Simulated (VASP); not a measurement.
# MgBe2SO2 (P-4m2) in VASP: relaxation of cell and atoms with PBE

Aim: the relaxation of cell and atoms of MgBe2SO2 with PBE.

Everything below comes from runs of VASP 6.6.1. Logs are shortened: lines on timing, memory, paths and dates and some standing lists are left out, and cuts for length are marked.

## Step 1: The cell of the first run

Symmetry: P-4m2, No. 115, tetragonal system. Conventional cell: a = 3.804 Å, b = 3.804 Å, c = 5.370 Å, α = 90.00°, β = 90.00°, γ = 90.00°. Within 3.0 Å of Mg (site symmetry -4m2) lie 4 O at 2.30 Å and 6 Be at 2.68 to 2.69 Å. Be (site symmetry -4m2) has 4 O at 2.30 Å and 2 S at 2.68 Å and 4 Mg at 2.69 Å within 3.0 Å. Within 3.1 Å of Be (site symmetry -4m2) lie 4 O at 2.35 Å and 2 Mg at 2.68 Å and 4 S at 2.69 Å. Within 3.1 Å of S (site symmetry -4m2) lie 4 O at 2.35 Å and 6 Be at 2.68 to 2.69 Å. Within 3.0 Å of O (site symmetry 2mm) lie 2 Mg at 2.30 Å and 4 Be at 2.30 to 2.35 Å and 2 S at 2.35 Å.

The cell was generated, and may not be a known phase.

## Step 2: Relaxation of cell and atoms, PBE

Input file INCAR:

```
SYSTEM = MgBe2SO2
PREC = Accurate ; ENCUT = 840
EDIFF = 1E-7 ; ISMEAR = 0
SIGMA = 0.1 ; LREAL = .FALSE.
LASPH = .TRUE. ; NELM = 120
ALGO = Normal ; ISIF = 3
LWAVE = .FALSE. ; LCHARG = .FALSE.
GGA = PE ; IBRION = 2
NSW = 90 ; EDIFFG = -0.04
GGA_COMPAT = .FALSE. ; NELMIN = 4
```

Input file KPOINTS:

```
Automatic mesh
0
G
  4 4 4
  0 0 0
```

Input file POSCAR:

```
MgBe2SO2
1.0
    3.8043804900      0.0000000000      0.0000000000
    0.0000000000      3.8043804900      0.0000000000
    0.0000000000      0.0000000000      5.3696813500
Mg Be S O
1 2 1 2
Direct
    0.0000000000      0.0000000000      0.0000000000
    0.5000000000      0.5000000000      0.0000000000
    0.0000000000      0.0000000000      0.5000000000
    0.5000000000      0.5000000000      0.5000000000
    0.5000000000      0.0000000000      0.7581456300
    0.0000000000      0.5000000000      0.2418543700
```

Potentials or basis: VASP PAW PBE potentials, release 64 (Mg_sv, Be, S, O).

Started as:

```sh
$ cat potpaw_PBE.64/Mg_sv/POTCAR potpaw_PBE.64/Be/POTCAR potpaw_PBE.64/S/POTCAR potpaw_PBE.64/O/POTCAR > POTCAR
$ mpirun -np 1 vasp_std > vasp.out
```

OUTCAR:

```text
SYSTEM = MgBe2SO2
   PREC = Accurate
   ENCUT = 840
   EDIFF = 1E-7
   ISMEAR = 0
   LREAL = .FALSE.
   LASPH = .TRUE.
   NELM = 120
   ISIF = 3
   GGA = PE
   IBRION = 2
   NSW = 90
   EDIFFG = -0.04
   NELMIN = 4

 ion  position               nearest neighbor table
   1  0.000  0.000  0.000-
   2  0.500  0.500  0.000-
   3  0.000  0.000  0.500-
   4  0.500  0.500  0.500-   5 2.35   6 2.35   5 2.35   6 2.35
   5  0.500  0.000  0.758-   4 2.35   4 2.35
   6  0.000  0.500  0.242-   4 2.35   4 2.35

  LATTYP: Found a simple tetragonal cell.
 ALAT       =     3.8043804900
 C/A-ratio  =     1.4114469791

  Lattice vectors:

 A1 = (   3.8043804900,   0.0000000000,   0.0000000000)
 A2 = (   0.0000000000,   3.8043804900,   0.0000000000)
 A3 = (   0.0000000000,   0.0000000000,   5.3696813500)

Analysis of symmetry for initial positions (statically):
=====================================================================
 Subroutine PRICEL returns:
 Original cell was already a primitive cell.

 Routine SETGRP: Setting up the symmetry group for a
 simple tetragonal supercell.

 Subroutine GETGRP returns: Found  8 space group operations
 (whereof  8 operations were pure point group operations)
 out of a pool of 16 trial point group operations.

The static configuration has the point symmetry D_2d.

Analysis of symmetry for dynamics (positions and initial velocities):
=====================================================================
 Subroutine PRICEL returns:
 Original cell was already a primitive cell.

 Routine SETGRP: Setting up the symmetry group for a
 simple tetragonal supercell.

 Subroutine GETGRP returns: Found  8 space group operations
 (whereof  8 operations were pure point group operations)
 out of a pool of 16 trial point group operations.

The dynamic configuration has the point symmetry D_2d.

 Subroutine INISYM returns: Found  8 space group operations
 (whereof  8 operations are pure point group operations),
 and found     1 'primitive' translations

----------------------------------------------------------------------------------------

                                     Primitive cell

  volume of cell :      77.7171

  direct lattice vectors                    reciprocal lattice vectors
     3.804380490  0.000000000  0.000000000     0.262854886  0.000000000  0.000000000
     0.000000000  3.804380490  0.000000000     0.000000000  0.262854886  0.000000000
     0.000000000  0.000000000  5.369681350     0.000000000  0.000000000  0.186230790
[... 79 lines left out ...]
   ISPIN  =      1    spin polarized calculation?
   LNONCOLLINEAR =      F non collinear calculations
   LSORBIT =      F    spin-orbit coupling
   LASPH  =      T    aspherical Exc in radial PAW
   ENCUT  =  840.0 eV  61.74 Ry    7.86 a.u.   8.99  8.99 12.69*2*pi/ulx,y,z
   NELM   =    120;   NELMIN=  4; NELMDL= -5     # of ELM steps
   EDIFF  = 0.1E-06   stopping-criterion for ELM
   LREAL  =      F    real-space projection
   EDIFFG = -.4E-01   stopping-criterion for IOM
   NSW    =     90    number of steps for IOM
   IBRION =      2    ionic relax: 0-MD 1-quasi-New 2-CG
   NFREE  =      1    steps in history (QN), initial steepest desc. (CG)
   ISIF   =      3    stress and relaxation
   ISYM   =      2    0-nonsym 1-usesym 2-fastsym
   POTIM  = 0.5000    time-step for ionic-motion
   TEBEG  =    0.0;   TEEND  =   0.0 temperature during run
   PSTRESS=    0.0 pullay stress
   NELECT =      32.0000    total number of electrons
   NUPDOWN=      -1.0000    fix difference up-down
   EMIN   =  10.00;   EMAX   =-10.00  energy-range for DOS
   EFERMI =   0.00;   METHOD = LEGACY
   ISMEAR =     0;   SIGMA  =   0.10  broadening in eV -4-tet -1-fermi 0-gaus
   EFERMI_NEDOS =   21; number of points for ismear=-14 and -15
   IALGO  =     38    algorithm
   IMIX   =      4    mixing-type and parameters
     AMIX     =   0.40;   BMIX     =  1.00
     AMIX_MAG =   1.60;   BMIX_MAG =  1.00
  volume/ion in A,a.u.               =      12.95        87.41
  Fermi-wavevector in a.u.,A,eV,Ry     =   1.217922  2.301538 20.181973  1.483333
  Thomas-Fermi vector in A             =   2.353226
   LORBIT       =      0    0 simple, 1 ext, 2 COOP (PROOUT), +10 PAW based schemes
   GGA     = PE    functional components
   LHFCALC =     F    Hartree Fock is set to
   AEXX    =    0.0000 exact exchange contribution
   IVDW    =     0    specifies the selected vdW correction
   LEPSILON=     F    determine dielectric tensor
   LRPA    =     F    only Hartree local field effects (RPA)
 conjugate gradient relaxation of ions
 non-spin polarized calculation
 Gauss-broadening in eV      SIGMA  =   0.10
  energy-cutoff  :      840.00
  volume of cell :       77.72
 maximum number of plane-waves:      4328
 NGX is ok and might be reduce to    36

--------------------------------------- Ionic step        1  -------------------------------------------

 number of electron      31.9999986 magnetization

 Free energy of the ion-electron system (eV)
  ---------------------------------------------------
  ext. energy  EPLUGINS =         0.00000000
  ---------------------------------------------------
  free energy    TOTEN  =       -22.64463325 eV

  energy without entropy =      -22.63981324  energy(sigma->0) =      -22.64222324

------------------------ aborting loop because EDIFF is reached ----------------------------------------

  FORCE on cell =-STRESS in cart. coord.  units (eV):
  Direction    XX          YY          ZZ          XY          YZ          ZX
  --------------------------------------------------------------------------------------
  -------------------------------------------------------------------------------------
  Total       -4.0778100     -4.0778100     -1.0012219      0.0000000      0.0000000      0.0000000
  in kB      -84.0661511    -84.0661511    -20.6407051      0.0000000      0.0000000      0.0000000
  external PRESSURE =     -62.9243358 kB  Pullay stress =       0.0000000 kB
[... 946 lines left out ...]
     19       9.1019      0.00000
     20       9.1019      0.00000

[... ionic steps 4 to 17 ...]

--------------------------------------- Ionic step       18  -------------------------------------------

 number of electron      32.0000023 magnetization

------------------------ aborting loop because EDIFF is reached ----------------------------------------
[... 75 lines left out ...]
--------------------------------------- Ionic step       20  -------------------------------------------

 number of electron      32.0000016 magnetization

 Free energy of the ion-electron system (eV)
  ---------------------------------------------------
  ext. energy  EPLUGINS =         0.00000000
  ---------------------------------------------------
  free energy    TOTEN  =       -30.75639044 eV

  energy without entropy =      -30.75326373  energy(sigma->0) =      -30.75482709

 E-fermi :   2.3533     XC(G=0):  -8.8091

 val. band max:        2.2344094257   @ k =   0.5000   0.0000   0.0000
 cond. band min:       2.4387279513   @ k =   0.5000   0.5000   0.0000
 fundamental gap:      0.2043185256
 Fermi energy:         2.3533051407
[... 445 lines left out ...]
  FREE ENERGIE OF THE ION-ELECTRON SYSTEM (eV)
  ---------------------------------------------------
  free  energy   TOTEN  =       -30.7563904365 eV

  energy  without entropy=      -30.7532637346  energy(sigma->0) =      -30.75482709

 reached required accuracy - stopping structural energy minimisation
```

CONTCAR:

```text
MgBe2SO2
   1.00000000000000
     3.3573620791628564    0.0000000000000000    0.0000000000000000
     0.0000000000000000    3.3573620791628564   -0.0000000000000000
    -0.0000000000000000   -0.0000000000000000    7.6435808555153306
  Mg              Be              S               O
     1     2     1     2
Direct
     0.0000000000000000    0.0000000000000000    0.0000000000000000
     0.5000000000000000    0.5000000000000000    0.0000000000000000
     0.0000000000000000    0.0000000000000000    0.5000000000000000
     0.5000000000000000    0.5000000000000000    0.5000000000000000
     0.5000000000000000    0.0000000000000000    0.9095392711629852
     1.0000000000000000    0.5000000000000000    0.0904607288370148

  0.00000000E+00  0.00000000E+00  0.00000000E+00
  0.00000000E+00  0.00000000E+00  0.00000000E+00
  0.00000000E+00  0.00000000E+00  0.00000000E+00
  0.00000000E+00  0.00000000E+00  0.00000000E+00
  0.00000000E+00  0.00000000E+00  0.00000000E+00
  0.00000000E+00  0.00000000E+00  0.00000000E+00
```

Wall time 17 min (1 thread of AMD EPYC 7R43 (Zen 3), shared host); peak memory 0.27 GiB.

What came out:

* Free energy: -30.7564 eV
* Relaxed volume: 14.36 Å³/atom
* Relaxed cell: a = 3.357 Å, b = 3.357 Å, c = 7.644 Å, α = 90.00°, β = 90.00°, γ = 90.00°
* Space group after relaxing (to 0.1 Å): P-4m2 (No. 115)
* Energy gained by relaxing: 1352.0 meV/atom
* Ionic steps: 20
* Pressure after relaxing: 0.3 GPa
* Largest force after relaxing: 0.014 eV/Å
* Band gap on the k mesh: 0.20 eV (least direct gap 0.50 eV)

Forces in eV/Å, atoms in the order of the input:
```
Mg   0.000  0.000  0.000
Be   0.000  0.000  0.000
Be   0.000  0.000  0.000
S    0.000  0.000  0.000
O    0.000  0.000  0.014
O    0.000  0.000 -0.014
```

Step by step:
```csv
step,energy change (eV),largest force (eV/Å),pressure (GPa),volume (Å³)
1,0.0000,5.4253,-6.29,77.72
2,-3.1354,5.0250,-5.44,72.12
3,-4.6516,1.9177,50.17,56.78
4,-6.2445,1.2178,10.75,63.49
5,-6.2920,0.5357,15.39,62.36
6,-7.2288,0.5866,4.67,72.46
7,-7.3171,0.7355,2.62,76.29
8,-7.2982,0.7080,-0.12,84.18
9,-7.3168,0.7573,0.54,82.04
10,-7.4939,0.8949,1.16,82.59
11,-7.9933,0.5298,0.93,83.82
12,-6.5976,3.7372,-5.42,84.53
13,-8.0700,0.2072,-1.05,84.05
14,-8.0732,0.3215,-1.21,84.11
15,-7.9700,0.4874,7.50,80.62
16,-8.0925,0.1180,1.01,83.14
17,-8.1090,0.1155,0.20,85.25
18,-8.1107,0.1159,-0.16,86.20
19,-8.1106,0.0931,0.71,86.11
20,-8.1118,0.0138,0.26,86.16
```

Final structure:
```
Mg Be S O
1.0
     3.35736    0.00000    0.00000
     0.00000    3.35736    0.00000
     0.00000    0.00000    7.64358
Mg Be S O
1 2 1 2
Cartesian
  0.0000 0.0000 0.0000
  1.6787 1.6787 0.0000
  0.0000 0.0000 3.8218
  1.6787 1.6787 3.8218
  1.6787 0.0000 6.9521
  3.3574 1.6787 0.6914
```

Caveat: semilocal functionals underestimate gaps, and a narrow one can read as zero; a cell axis changed by over 15 % at a fixed basis, so the end point is rough. A k mesh can miss the band edges.
